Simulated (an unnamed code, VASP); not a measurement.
P in VASP and in the unnamed code

```xyz
2
Lattice="-1.7147 2.5496 1.8090 1.7147 -2.5496 1.8090 1.7147 2.5496 -1.8090" Properties=species:S:1:pos:R:3 pbc="T T T"
P     0.0000    3.8244    0.1929
P     1.7147   -1.2748    1.6162
```

Alike in both runs: task single point; functional PBEsol; k mesh 20 × 20 × 20; occupations gaussian, width 0.15 eV; no spin polarisation.

|  | VASP | unnamed code |
| --- | --- | --- |
| version | VASP 6.6.1 | unnamed code |
| potentials or method | VASP PAW PBE potentials, release 64 (P) | scalar-relativistic, plane waves, PAW |
| plane-wave cutoff (eV) | 520 | 420 |
| valence electrons in the cell | 10 | 10 |

VASP gave:

| Property | Result |
| --- | --- |
| gap on the k mesh at the Fermi level (eV) | none |
| pressure (GPa) | -1.2 |
| traceless stress, the component that is largest in VASP (GPa) | -4.69 |
| rms of the force components (eV/Å) | 0.345 |

Q: What did the unnamed code give for the same quantities?

A: gap on the k mesh at the Fermi level (eV): none; pressure (GPa): -1.2; traceless stress, the component that is largest in VASP (GPa): -4.80; rms of the force components (eV/Å): 0.365.

VASP's potentials were made for PBE, not for PBEsol. Atom by atom the forces differ by 0.020 eV/Å (rms over components). A gap of «none» marks a metal or a gap that the smearing closes. With one functional, cell and mesh, what is left measures potentials, basis and numerics.

Cost of the runs:

|  | VASP | unnamed code |
| --- | --- | --- |
| wall time | not given | 13 s |
| run on | 1 core | 1 thread |
| processor | AMD EPYC 9R45 (Zen 5) | Intel Xeon Platinum 8488C (Sapphire Rapids) |
| launch command | `mpirun -np 1 vasp_std > vasp.out` | `dft run input.yaml --threads 1 --pin off --max-ram 2560MiB --backend cpu --events-out ev --progress --plain --runs-dir out` |

Each time is that of a single run on a host shared with other jobs, which can slow it. A run may also have computed things that aren't shown. The unnamed code was a development build. These times show the scale of the cost.
